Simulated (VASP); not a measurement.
Runs of VASP 6.6.1 on F. The structure is that of space group Pm-3m (No. 221), or close to it. The cells are those of the table. 

```csv
task,cell,gap on the mesh (eV),pressure (GPa)
electric field gradients,"a = 2.209 Å, 1 atom",none,-1.9
electric field gradients,"a = 2.194 Å, 1 atom",none,-0.8
single point,"a = 2.237 Å, 1 atom",none,(a)
single point,"a = 2.179 Å, 1 atom",none,0.5
single point,"a = 2.209 Å, 1 atom",none,-1.9
```

Alike in all rows: level PBE; potentials or basis VASP PAW PBE potentials, release 64 (F); no spin polarisation; k mesh 15 × 15 × 15; cutoff (eV) 520; smearing fermi-dirac 0.08 eV.

Question: Fill in the values left out.

Answer: (a) -3.7.

Caveats: an odd number of electrons without spin polarisation forces a metal; a magnetic or distorted state may lie lower.

A gap of «none» marks levels without a gap at the run's occupations.

Time and hardware: 5 timed runs behind this needed 5.2 to 9.1 s of wall time each (median 5.8 s), on one MPI rank of Intel Xeon 8259CL. Launch command: `mpirun -np 1 vasp_std > vasp.out`. The hosts were shared, so the times are rough.
